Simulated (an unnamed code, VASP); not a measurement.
GaP2: VASP beside the unnamed code

```xyz
6
Lattice="1.9131 1.1045 9.9850 -1.9131 1.1045 9.9850 0.0000 -2.2091 9.9850" Properties=species:S:1:pos:R:3 pbc="T T T"
Ga    0.0000    0.0000    7.9014
Ga    0.0000    0.0000   22.0535
P     0.0000    0.0000    5.4159
P     0.0000    0.0000   24.5390
P     0.0000    0.0000   18.5803
P     0.0000    0.0000   11.3746
```

Alike in both runs: functional PBE; k mesh 5 × 5 × 5; occupations gaussian, width 0.2 eV; no spin polarisation.

The unnamed code relaxed the structure, and its values are those at the end. VASP's run is a single point on that final structure, the one shown.

|  | VASP | unnamed code |
| --- | --- | --- |
| version | VASP 6.6.1 | unnamed code |
| potentials or method | VASP PAW PBE potentials, release 64 (Ga_d, P) | scalar-relativistic, plane waves, PAW |
| plane-wave cutoff (eV) | 520 | 420 |
| valence electrons in the cell | 46 | 46 |

```csv
,VASP,unnamed code,unnamed code less VASP
gap on the k mesh at the Fermi level (eV),none,none,-
pressure (GPa),-0.1,0.0,+0.08
rms of the force components (eV/Å),0.016,0.011,-0.0051
```

A gap of «none» marks a metal or a gap that the smearing closes.

The k mesh is coarse, so the values compare programs but aren't converged.

Cost of the runs:

|  | VASP | unnamed code |
| --- | --- | --- |
| wall time | not given | 16 s |
| run on | 1 core | 1 thread |
| processor | Intel Xeon 6975P-C (Granite Rapids) | Intel Xeon 6975P-C (Granite Rapids) |
| launch command | `mpirun -np 1 vasp_std > vasp.out` | `dft run input.yaml --threads 1 --pin off --max-ram 2560MiB --backend cpu --events-out ev --progress --plain --runs-dir out` |

Each time is that of a single run on a shared host, so it is rough. The unnamed code's time covers its whole relaxation, of 6 steps. The unnamed code was a development build. These times show the scale of the cost.
